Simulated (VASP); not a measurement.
Runs of VASP 6.6.1 on Fe. The structure is that of space group Fd-3m (No. 227), or close to it. The cells are those of the table. This isn't the form of Fe at room conditions, which is bcc.

```tsv
cell	k mesh	gap on the mesh (eV)	pressure (GPa)
a = 3.430 Å, angles 60.0°, 2 atoms	12 × 12 × 12	none	5.2
a = 3.381 Å, angles 60.0°, 2 atoms	12 × 12 × 12	none	13.1
a = 3.332 Å, angles 60.0°, 2 atoms	12 × 12 × 12	none	(a)
a = 3.477 Å, angles 60.0°, 2 atoms	11 × 11 × 11	none	-1.2
```

Alike in all rows: task single point; level RPBE; potentials or basis VASP PAW PBE potentials, release 64 (Fe_sv); no spin polarisation; cutoff (eV) 690; smearing fermi-dirac 0.1 eV.

**Question.** Estimate the missing entries.

**Answer.** (a) 23.0.

Caveats: the PAW data sets were made with another functional, which shifts forces and pressure a little; the run has no spin polarisation; the cell stands under pressure (at least some runs).

A gap of «none» marks levels without a gap at the run's occupations.

Cost: 4 timed runs behind this (RPBE single point; inputs of 2 atoms) took 27 to 99 s of wall time each, on one MPI rank of various AMD EPYC and Intel Xeon processors. Launch command: `mpirun -np 1 vasp_std > vasp.out`. The hosts were shared, so the times are rough.
